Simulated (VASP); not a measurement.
Here is a VASP 6.6.1 calculation.

File POSCAR:

```
Rb
1.0
    0.0000000000      3.6398846700      3.6398846700
    3.6398846700      0.0000000000      3.6398846700
    3.6398846700      5.0048414212      1.3649567512
Rb
1
Direct
    0.0000000000      0.0000000000      0.0000000000
```

INCAR.step1

```
ALGO = Normal
EDIFF = 1E-5
ENCUT = 550
GGA = PE
GGA_COMPAT = F
ISMEAR = -1
LASPH = T
LCHARG = F
LREAL = F
LWAVE = T
NBANDS = 10
NELM = 120
PREC = Accurate
SIGMA = 0.1
```

File INCAR.step2:

```
ALGO = Normal
EDIFF = 1E-6
ENCUT = 550
GGA_COMPAT = F
ISIF = 2
ISMEAR = -1
ISTART = 1
LASPH = T
LCHARG = F
LMIXTAU = T
LREAL = F
LWAVE = F
METAGGA = R2SCAN
NBANDS = 10
NELM = 120
PREC = Accurate
SIGMA = 0.1
```

KPOINTS

```
k-points
0
Gamma
  4 4 4
```

Potentials or basis: VASP PAW PBE potentials, release 64 (Rb_sv).

Run with:

```bash
$ cat potpaw_PBE.64/Rb_sv/POTCAR > POTCAR
$ cp INCAR.step1 INCAR
$ mpirun -np 1 vasp_std > vasp.out
$ cp INCAR.step2 INCAR
$ mpirun -np 1 vasp_std > vasp.out
```

Question: What does it give for the pressure?

Answer: 0.0 GPa.

Question: What does it give for the band gap on the k mesh?

Answer: Zero (an odd number of electrons rules out a gap without spin polarisation).

Stress tensor (GPa, compression positive):
```
 0.20 -0.05 -0.10
-0.05 -0.07 -0.05
-0.10 -0.05 -0.09
```

Caveat: the k points lie up to 0.37 Å⁻¹ apart, too coarse for converged energies and pressures of a metal; the PAW data sets were made with another functional, which shifts forces and pressure a little.

The r2SCAN single point behind this took 2.9 min of wall time on one MPI rank of Intel Xeon (Emerald Rapids). The host was shared with other jobs.
